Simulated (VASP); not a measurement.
# ZrBiN (P4/nmm) in VASP: single point with r2SCAN

Aim: the single point of ZrBiN with r2SCAN.

Everything below comes from runs of VASP 6.6.1. Logs are shortened: lines on timing, memory, paths and dates and some standing lists are left out, and cuts for length are marked.

**1. The cell of the first run**

It takes space group P4/nmm (No. 129, tetragonal). The conventional cell has a = 4.088 Å, b = 4.088 Å, c = 6.969 Å, α = 90.00°, β = 90.00°, γ = 90.00°. Zr (site symmetry 4mm) has 4 N at 2.19 Å within 2.9 Å. Bi (site symmetry 4mm) has 8 Bi at 3.10 to 4.09 Å and 6 Zr at 3.24 to 3.72 Å and 4 N at 3.57 Å within 4.1 Å. N (site symmetry -4m2) has 4 Zr at 2.19 Å and 4 N at 2.89 Å within 2.9 Å.

**2. Single point, r2SCAN**

The input, POSCAR:

```
ZrBiN
1.0
    4.0875189949      0.0000000000      0.0000000000
    0.0000000000      4.0875189949      0.0000000000
    0.0000000000      0.0000000000      6.9692866661
Zr Bi N
2 2 2
Direct
    0.5000000000      0.0000000000      0.1139824470
    0.0000000000      0.5000000000      0.8860175530
    0.5000000000      0.0000000000      0.5795086364
    0.0000000000      0.5000000000      0.4204913636
    0.0000000000      0.0000000000      0.0000000000
    0.5000000000      0.5000000000      0.0000000000
```

The input, INCAR.step1:

```
ALGO = Normal ; EDIFF = 1E-4
ENCUT = 520 ; GGA = PE
ISMEAR = 0 ; LASPH = True
LCHARG = False ; LREAL = False
LWAVE = True ; NBANDS = 41
NELM = 80 ; PREC = Accurate
SIGMA = 0.1
```

The input, INCAR.step2:

```
ALGO = Normal ; EDIFF = 1E-7
ENCUT = 520 ; ISIF = 2
ISMEAR = 0 ; ISTART = 1
LASPH = True ; LCHARG = False
LMIXTAU = True ; LREAL = False
LWAVE = False ; METAGGA = R2SCAN
NBANDS = 41 ; NELM = 80
PREC = Accurate ; SIGMA = 0.1
```

The input, KPOINTS:

```
k-points
0
Gamma
  10 10 6
```

Potentials or basis: VASP PAW PBE potentials, release 64 (Zr_sv, Bi_d, N).

The run is started by

```bash
> cat potpaw_PBE.64/Zr_sv/POTCAR potpaw_PBE.64/Bi_d/POTCAR potpaw_PBE.64/N/POTCAR > POTCAR
> cp INCAR.step1 INCAR
> mpirun -np 1 vasp_std > vasp.out
> cp INCAR.step2 INCAR
> mpirun -np 1 vasp_std > vasp.out
```

OUTCAR:

```text
EDIFF = 1E-7
   ENCUT = 520
   ISIF = 2
   ISMEAR = 0
   ISTART = 1
   LASPH = True
   LREAL = False
   METAGGA = R2SCAN
   NELM = 80
   PREC = Accurate

 ion  position               nearest neighbor table
   1  0.500  0.000  0.114-   5 2.19   6 2.19   6 2.19   5 2.19   3 3.24   2 3.30   2 3.30   2 3.30
                             2 3.30   4 3.59   4 3.59   4 3.59   4 3.59   3 3.72
   2  0.000  0.500  0.886-   5 2.19   6 2.19   5 2.19   6 2.19   4 3.24   1 3.30   1 3.30   1 3.30
                             1 3.30   3 3.59   3 3.59   3 3.59   3 3.59   4 3.72
   3  0.500  0.000  0.580-   4 3.10   4 3.10   4 3.10   4 3.10   1 3.24   2 3.59   2 3.59   2 3.59
                             2 3.59   1 3.72
   4  0.000  0.500  0.420-   3 3.10   3 3.10   3 3.10   3 3.10   2 3.24   1 3.59   1 3.59   1 3.59
                             1 3.59   2 3.72
   5  0.000  0.000  0.000-   1 2.19   2 2.19   2 2.19   1 2.19
   6  0.500  0.500  0.000-   1 2.19   2 2.19   1 2.19   2 2.19

  LATTYP: Found a simple tetragonal cell.
 ALAT       =     4.0875189949
 C/A-ratio  =     1.7050163375

  Lattice vectors:

 A1 = (   4.0875189949,   0.0000000000,   0.0000000000)
 A2 = (   0.0000000000,   4.0875189949,   0.0000000000)
 A3 = (   0.0000000000,   0.0000000000,   6.9692866661)

Analysis of symmetry for initial positions (statically):
=====================================================================
 Subroutine PRICEL returns:
 Original cell was already a primitive cell.

 Routine SETGRP: Setting up the symmetry group for a
 simple tetragonal supercell.

 Subroutine GETGRP returns: Found 16 space group operations
 (whereof  8 operations were pure point group operations)
 out of a pool of 16 trial point group operations.

The static configuration has the point symmetry D_2d.
 The point group associated with its full space group is D_4h.

Analysis of symmetry for dynamics (positions and initial velocities):
=====================================================================
 Subroutine PRICEL returns:
 Original cell was already a primitive cell.

 Routine SETGRP: Setting up the symmetry group for a
 simple tetragonal supercell.

 Subroutine GETGRP returns: Found 16 space group operations
 (whereof  8 operations were pure point group operations)
 out of a pool of 16 trial point group operations.

The dynamic configuration has the point symmetry D_2d.
 The point group associated with its full space group is D_4h.

 Subroutine INISYM returns: Found 16 space group operations
 (whereof  8 operations are pure point group operations),
 and found     1 'primitive' translations

----------------------------------------------------------------------------------------

                                     Primitive cell

  volume of cell :     116.4415

  direct lattice vectors                    reciprocal lattice vectors
     4.087518995  0.000000000  0.000000000     0.244647181  0.000000000  0.000000000
     0.000000000  4.087518995  0.000000000     0.000000000  0.244647181  0.000000000
     0.000000000  0.000000000  6.969286666     0.000000000  0.000000000  0.143486708

  length of vectors
     4.087518995  4.087518995  6.969286666     0.244647181  0.244647181  0.143486708

  position of ions in fractional coordinates (direct lattice)
     0.500000000  0.000000000  0.113982447
     0.000000000  0.500000000  0.886017553
     0.500000000  0.000000000  0.579508636
     0.000000000  0.500000000  0.420491364
     0.000000000  0.000000000  0.000000000
     0.500000000  0.500000000  0.000000000

  ion indices of the primitive-cell ions
   primitive index   ion index
                 1           1
                 2           2
                 3           3
                 4           4
                 5           5
                 6           6

----------------------------------------------------------------------------------------

 KPOINTS: k-points

Automatic generation of k-mesh.
 Grid dimensions read from file:
 generate k-points for:   10   10    6

 Generating k-lattice:

  Cartesian coordinates                     Fractional coordinates (reciprocal lattice)
     0.024464718  0.000000000  0.000000000     0.100000000  0.000000000  0.000000000
     0.000000000  0.024464718  0.000000000     0.000000000  0.100000000  0.000000000
     0.000000000  0.000000000  0.023914451     0.000000000  0.000000000  0.166666667

  Length of vectors
     0.024464718  0.024464718  0.023914451

  Shift w.r.t. Gamma in fractional coordinates (k-lattice)
     0.000000000  0.000000000  0.000000000

 Subroutine IBZKPT returns following result:
 ===========================================

 Found     84 irreducible k-points:

 Following reciprocal coordinates:
            Coordinates               Weight
  0.000000  0.000000  0.000000      1.000000
  0.100000  0.000000  0.000000      4.000000
  0.200000  0.000000  0.000000      4.000000
  0.300000  0.000000  0.000000      4.000000
  0.400000  0.000000  0.000000      4.000000
  0.500000  0.000000  0.000000      2.000000
[... 16 lines left out ...]
  0.100000  0.000000  0.166667      8.000000
  0.200000  0.000000  0.166667      8.000000
 [... further k-points ...]
   k-points           NKPTS =     84   k-points in BZ     NKDIM =     84   number of bands    NBANDS=     41
   number of dos      NEDOS =    301   number of ions     NIONS =      6
   total plane-waves  NPLWV =  48600
   dimension x,y,z NGX =    30 NGY =   30 NGZ =   54
   dimension x,y,z NGXF=    60 NGYF=   60 NGZF=  108
   ions per type =               2   2   2
   NGX,Y,Z   is equivalent  to a cutoff of  12.20, 12.20, 12.88 a.u.
   NGXF,Y,Z  is equivalent  to a cutoff of  24.40, 24.40, 25.76 a.u.
 SYSTEM =  unknown system
   PREC   = accura    normal or accurate (medium, high low for compatibility)
   ISTART =      1    job   : 0-new  1-cont  2-samecut
   ICHARG =      0    charge: 1-file 2-atom 10-const
   ISPIN  =      1    spin polarized calculation?
   LNONCOLLINEAR =      F non collinear calculations
   LSORBIT =      F    spin-orbit coupling
   LASPH  =      T    aspherical Exc in radial PAW
   ENCUT  =  520.0 eV  38.22 Ry    6.18 a.u.   7.60  7.60 12.96*2*pi/ulx,y,z
   NELM   =     80;   NELMIN=  2; NELMDL=  0     # of ELM steps
   EDIFF  = 0.1E-06   stopping-criterion for ELM
   LREAL  =      F    real-space projection
   EDIFFG = 0.1E-05   stopping-criterion for IOM
   NSW    =      0    number of steps for IOM
   IBRION =     -1    ionic relax: 0-MD 1-quasi-New 2-CG
   NFREE  =      0    steps in history (QN), initial steepest desc. (CG)
   ISIF   =      2    stress and relaxation
   ISYM   =      2    0-nonsym 1-usesym 2-fastsym
   POTIM  = 0.5000    time-step for ionic-motion
   TEBEG  =    0.0;   TEEND  =   0.0 temperature during run
   PSTRESS=    0.0 pullay stress
   NELECT =      64.0000    total number of electrons
   NUPDOWN=      -1.0000    fix difference up-down
   EMIN   =  10.00;   EMAX   =-10.00  energy-range for DOS
   EFERMI =   0.00;   METHOD = LEGACY
   ISMEAR =     0;   SIGMA  =   0.10  broadening in eV -4-tet -1-fermi 0-gaus
   EFERMI_NEDOS =   21; number of points for ismear=-14 and -15
   IALGO  =     38    algorithm
   IMIX   =      4    mixing-type and parameters
     AMIX     =   0.40;   BMIX     =  1.00
     AMIX_MAG =   1.60;   BMIX_MAG =  1.00
  volume/ion in A,a.u.               =      19.41       130.96
  Fermi-wavevector in a.u.,A,eV,Ry     =   1.341011  2.534142 24.467483  1.798309
  Thomas-Fermi vector in A             =   2.469278
   LORBIT       =      0    0 simple, 1 ext, 2 COOP (PROOUT), +10 PAW based schemes
   METAGGA = R2SCAN    functional components
   LHFCALC =     F    Hartree Fock is set to
   AEXX    =    0.0000 exact exchange contribution
   IVDW    =     0    specifies the selected vdW correction
   LEPSILON=     F    determine dielectric tensor
   LRPA    =     F    only Hartree local field effects (RPA)
 non-spin polarized calculation
 Gauss-broadening in eV      SIGMA  =   0.10
  energy-cutoff  :      520.00
  volume of cell :      116.44
 maximum number of plane-waves:      3161
   NGX = 15   NGY = 15   NGZ = 25

 number of electron      63.9999993 magnetization

 Free energy of the ion-electron system (eV)
  ---------------------------------------------------
  ext. energy  EPLUGINS =         0.00000000
  ---------------------------------------------------
  free energy    TOTEN  =      -186.93953402 eV

  energy without entropy =     -186.93406617  energy(sigma->0) =     -186.93680009

 E-fermi :   9.2656     XC(G=0): -11.7016

 val. band max:        9.2388543115   @ k =   0.5000   0.0000   0.5000
 cond. band min:       9.2726365220   @ k =   0.4000   0.3000   0.5000
 fundamental gap:      0.0337822104
 Fermi energy:         9.2656184683

 k-point     1 :       0.0000    0.0000    0.0000
  band No.  band energies     occupation
      1     -42.6484      2.00000
      2     -42.5672      2.00000
      3     -20.1667      2.00000
      4     -20.0670      2.00000
      5     -20.0670      2.00000
      6     -19.9600      2.00000
[... 33 lines left out ...]
     40      13.4295      0.00000
     41      13.4295      0.00000

 k-point     2 :       0.1000    0.0000    0.0000
  band No.  band energies     occupation
      1     -42.6461      2.00000
      2     -42.5689      2.00000
      3     -20.1715      2.00000
      4     -20.0921      2.00000
      5     -20.0593      2.00000
      6     -19.9434      2.00000
[... 33 lines left out ...]
     40      13.1651      0.00000
     41      13.4106      0.00000

 k-point     3 :       0.2000    0.0000    0.0000
  band No.  band energies     occupation
      1     -42.6396      2.00000
      2     -42.5738      2.00000
      3     -20.1857      2.00000
      4     -20.1412      2.00000
      5     -20.0370      2.00000
      6     -19.9162      2.00000
[... 875 lines left out ...]
      2     -42.5689      2.00000
      3     -20.1717      2.00000
      4     -20.0923      2.00000
      5     -20.0593      2.00000
      6     -19.9439      2.00000
[... 33 lines left out ...]
     40      13.2537      0.00000
     41      13.2767      0.00000

 k-point    24 :       0.2000    0.0000    0.1667
  band No.  band energies     occupation
      1     -42.6396      2.00000
      2     -42.5738      2.00000
      3     -20.1859      2.00000
      4     -20.1415      2.00000
      5     -20.0371      2.00000
      6     -19.9165      2.00000
[... 33 lines left out ...]
     40      12.7846      0.00000
     41      13.0141      0.00000

 [... further k-points ...]

------------------------ aborting loop because EDIFF is reached ----------------------------------------

  FORCE on cell =-STRESS in cart. coord.  units (eV):
  Direction    XX          YY          ZZ          XY          YZ          ZX
  --------------------------------------------------------------------------------------
  -------------------------------------------------------------------------------------
  Total        0.1092830      0.1092830      0.0025318      0.0000000      0.0000000      0.0000000
  in kB        1.5036799      1.5036799      0.0348359      0.0000000      0.0000000      0.0000000
  external PRESSURE =       1.0140653 kB  Pullay stress =       0.0000000 kB

 VOLUME and BASIS-vectors are now :
 -----------------------------------------------------------------------------
  energy-cutoff  :      520.00
  volume of cell :      116.44
      direct lattice vectors                 reciprocal lattice vectors
     4.087518995  0.000000000  0.000000000     0.244647181  0.000000000  0.000000000
     0.000000000  4.087518995  0.000000000     0.000000000  0.244647181  0.000000000
     0.000000000  0.000000000  6.969286666     0.000000000  0.000000000  0.143486708

 POSITION                                       TOTAL-FORCE (eV/Angst)
 -----------------------------------------------------------------------------------
      2.04376      0.00000      0.79438        -0.000000      0.000000      0.036246
      0.00000      2.04376      6.17491        -0.000000      0.000000     -0.036246
      2.04376      0.00000      4.03876        -0.000000      0.000000      0.001433
      0.00000      2.04376      2.93052         0.000000      0.000000     -0.001433
      0.00000      0.00000      0.00000        -0.000000     -0.000000      0.000000
      2.04376      2.04376      0.00000        -0.000000      0.000000      0.000000
 -----------------------------------------------------------------------------------
    total drift:                                0.000000      0.000000     -0.000000

  FREE ENERGIE OF THE ION-ELECTRON SYSTEM (eV)
  ---------------------------------------------------
  free  energy   TOTEN  =      -186.9395340179 eV

  energy  without entropy=     -186.9340661663  energy(sigma->0) =     -186.93680009
```

Run time: 28 min. Hardware: 1 thread of AMD EPYC (Zen 3), shared host; peak memory 0.43 GiB.

What came out:

- Free energy: -186.9395 eV
- Pressure: 0.1 GPa
- Largest force: 0.036 eV/Å
- Band gap on the k mesh: zero (bands 32 and 33 overlap by 1.09 eV)

Forces in eV/Å, atoms in the order of the input:
```
Zr   0.000  0.000  0.036
Zr   0.000  0.000 -0.036
Bi   0.000  0.000  0.001
Bi   0.000  0.000 -0.001
N    0.000  0.000  0.000
N    0.000  0.000  0.000
```

Caveat: the PAW data sets were made with another functional, which shifts forces and pressure a little; spin-orbit coupling is left out, which moves the levels of the heavy elements.

The gap in the log of VASP goes by the Fermi energy; the results here count the filled bands.